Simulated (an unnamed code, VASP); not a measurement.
## Pt: VASP beside the unnamed code

INCAR

```
PREC     = Accurate       # precision mode
ENCUT    = 520            # plane-wave cutoff, eV
EDIFF    = 1E-7           # SCF threshold, eV
ISMEAR   = 0              # smearing method
SIGMA    = 0.15           # smearing width, eV
LREAL    = F              # projectors in reciprocal space
LASPH    = T              # aspherical terms in the spheres
NELM     = 100            # most SCF steps
ALGO     = Fast           # electronic algorithm
ISIF     = 2              # what is computed and relaxed
LWAVE    = F              # write WAVECAR
LCHARG   = F              # write CHGCAR
NBANDS   = 11             # bands
```

KPOINTS

```
regular mesh
0
Gamma
  20 20 20
```

The input POSCAR:

```
Pt
1.0
    0.1946767288      2.0051703071      2.0051703071
    2.0051703071      0.1946767288      2.0051703071
    2.0051703071      2.0051703071      0.1946767288
Pt
1
Direct
    0.0000000000      0.0000000000      0.0000000000
```

Input for the unnamed code:

```yaml
crystal:
  lattice:
    - [0.1946767288, 2.0051703071, 2.0051703071]
    - [2.0051703071, 0.1946767288, 2.0051703071]
    - [2.0051703071, 2.0051703071, 0.1946767288]
  atoms:
    - { symbol: Pt, position: [0.0, 0.0, 0.0] }
basis:
  ecutwfc: 420
kpoints:
  mp_grid: { grid: [20, 20, 20] }
hamiltonian:
  xc: lda
  pseudopotentials: { kind: paw, paw: { folder: soft_1 } }
scf:
  occupations: { method: gaussian, width: 0.15 }
output:
  forces: true
  stress: true
  eigenvalues: true
```

Change from the starting cell: equal engineering shear yz, xz and xy +0.1000, equal normal strain along x, y and z -0.0200.

Alike in both runs: task single point; functional LDA; k mesh 20 × 20 × 20; occupations gaussian, width 0.15 eV; no spin polarisation.

|  | VASP | unnamed code |
| --- | --- | --- |
| version | VASP 6.6.1 | unnamed code |
| potentials or method | VASP PAW LDA potentials, release 64 (Pt), cutoff 520 eV | scalar-relativistic, plane waves, PAW |
| valence electrons in the cell | 10 | 18 |

The unnamed code gave:

* gap on the k mesh at the Fermi level (eV): none
* pressure (GPa): 35.4
* traceless stress, the component that is largest in VASP (GPa): -16.31

Estimate VASP's values.

gap on the k mesh at the Fermi level (eV): none; pressure (GPa): 36.6; traceless stress, the component that is largest in VASP (GPa): -16.58.

LDA's correlation is that of Perdew and Zunger in VASP and of Perdew and Wang (1992) in the unnamed code. A gap of «none» marks a metal or a gap that the smearing closes. Both programs put the cell under a high pressure, so it lies far from rest at this level. VASP's potentials hold 10 valence electrons a cell and the unnamed code's 18, so a difference there can come from the potentials and not from the codes.

Neither program's run includes spin-orbit coupling.

Cost of the runs:

- unnamed code: 4.7 s of wall time on 1 thread of an Intel Xeon 6975P-C (Granite Rapids), started by `dft run input.yaml --threads 1 --pin off --max-ram 2048MiB --backend cpu --events-out ev --progress --plain --runs-dir out`.

Each time is that of a single run on a host shared with other jobs, which can slow it. A time includes anything else that the run computed. The unnamed code was a development build. These times show the scale of the cost.
